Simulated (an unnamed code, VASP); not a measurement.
## FeGe: VASP beside the unnamed code

```
CELL_PARAMETERS angstrom
4.34438 0.00000 0.00000
0.00000 4.34438 0.00000
0.00000 0.00000 4.34438
ATOMIC_POSITIONS crystal
Fe 0.14019 0.14019 0.14019
Fe 0.35981 0.85981 0.64019
Fe 0.64019 0.35981 0.85981
Fe 0.85981 0.64019 0.35981
Ge 0.84094 0.84094 0.84094
Ge 0.65906 0.15906 0.34094
Ge 0.34094 0.65906 0.15906
Ge 0.15906 0.34094 0.65906
```

Alike in both runs: functional LDA; k mesh 10 × 10 × 10; occupations gaussian, width 0.03 eV; no spin polarisation.

The unnamed code relaxed the structure, and its values are those at the end. VASP's run is a single point on that final structure, the one shown.

|  | VASP | unnamed code |
| --- | --- | --- |
| version | VASP 6.6.1 | unnamed code |
| potentials or method | VASP PAW LDA potentials, release 64 (Fe_sv, Ge_d) | scalar-relativistic, plane waves, PAW |
| plane-wave cutoff (eV) | 690 | 500 |
| valence electrons in the cell | 120 | 120 |

The unnamed code gave:

| Item | Value |
| --- | --- |
| gap on the k mesh at the Fermi level (eV) | 0.08 |
| least direct gap on the mesh (eV) | 0.13 |
| pressure (GPa) | 37.5 |
| rms of the force components (eV/Å) | 0.000 |

Task: Which values does VASP return?

Result: gap on the k mesh at the Fermi level (eV): 0.08; least direct gap on the mesh (eV): 0.13; pressure (GPa): 37.8; rms of the force components (eV/Å): 0.012.

LDA's correlation is that of Perdew and Zunger in VASP and of Perdew and Wang (1992) in the unnamed code. Both programs put the cell under a high pressure, so it lies far from rest at this level. The unnamed code's warnings: stress scf threshold loose.

How long it took:

|  | VASP | unnamed code |
| --- | --- | --- |
| wall time | not given | 51 s |
| run on | 1 core | 4 threads |
| processor | Intel Xeon Platinum 8488C (Sapphire Rapids) | Intel Xeon Platinum 8488C (Sapphire Rapids) |
| launch command | `mpirun -np 1 vasp_std > vasp.out` | `dft run input.yaml --threads 4 --pin off --max-ram 10240MiB --backend cpu --events-out ev --progress --plain --runs-dir out` |

Each run was timed once on a shared host, so it is rough. The unnamed code's time covers its whole relaxation, of 4 steps. The unnamed code was a development build.
